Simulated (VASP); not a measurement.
ZnF2: single point with PBE

ZnF2:

```
Zn F
1.0
    -5.34346    5.34346    5.34346
     5.34346   -5.34346    5.34346
     5.34346    5.34346   -5.34346
Zn F
6 12
Direct
  0.50000 0.75000 0.25000
  0.75000 0.25000 0.50000
  0.75000 0.50000 0.25000
  0.50000 0.25000 0.75000
  0.25000 0.75000 0.50000
  0.25000 0.50000 0.75000
  0.64741 0.00000 0.35259
  0.64741 0.64741 0.29482
  0.35259 0.70518 0.35259
  0.35259 0.64741 0.00000
  0.70518 0.35259 0.35259
  0.64741 0.29482 0.64741
  0.00000 0.35259 0.64741
  0.64741 0.35259 0.00000
  0.00000 0.64741 0.35259
  0.35259 0.00000 0.64741
  0.35259 0.35259 0.70518
  0.29482 0.64741 0.64741
```

The cell was generated, and may not be a known phase.

```yaml
Program: VASP 6.6.1
Task: single point
Functional: PBE
Potentials_or_basis: VASP PAW PBE potentials, release 64 (Zn, F)
Cutoff: 520 eV
k_mesh: 4 × 4 × 4
Occupations: gaussian, width 0.02 eV
Spin: no spin polarisation
```

* Pressure: 0.3 GPa
* Largest force: 0.027 eV/Å
* Band gap on the k mesh: 4.37 eV

Forces in eV/Å, atoms in the order of the input:
```
Zn   0.000  0.000  0.000
Zn   0.000  0.000  0.000
Zn   0.000  0.000  0.000
Zn   0.000  0.000  0.000
Zn   0.000  0.000  0.000
Zn   0.000  0.000  0.000
F   -0.019  0.000  0.019
F    0.019  0.019  0.000
F   -0.019  0.000 -0.019
F    0.019 -0.019  0.000
F    0.000 -0.019 -0.019
F    0.019  0.000  0.019
F    0.000  0.019 -0.019
F   -0.019  0.019  0.000
F    0.000 -0.019  0.019
F    0.019  0.000 -0.019
F   -0.019 -0.019  0.000
F    0.000  0.019  0.019
```

Levels at points of the mesh, in eV from the valence-band top:
| k point | band 74 | band 75 | band 76 | band 77 | band 78 | band 79 | band 80 | band 81 | band 82 | band 83 |
| --- | --- | --- | --- | --- | --- | --- | --- | --- | --- | --- |
| (0.00, 0.00, 0.00) | -0.36 | -0.36 | 0.00 | 0.00 | 0.00 | 4.37 | 6.73 | 6.73 | 6.73 | 7.62 |
| (0.50, 0.00, 0.00) | -0.32 | -0.25 | -0.16 | -0.08 | -0.08 | 5.07 | 5.51 | 6.66 | 6.66 | 7.93 |
| (0.50, 0.50, 0.50) | -0.30 | -0.30 | -0.23 | -0.23 | -0.23 | 5.59 | 5.59 | 6.53 | 6.53 | 6.53 |

It took 2.5 min on 1 × NVIDIA H100 80GB with 1 thread of AMD EPYC 7R13 Processor (Zen 3), on a shared host, peak memory 1.7 GiB.

A k mesh can miss the band edges.
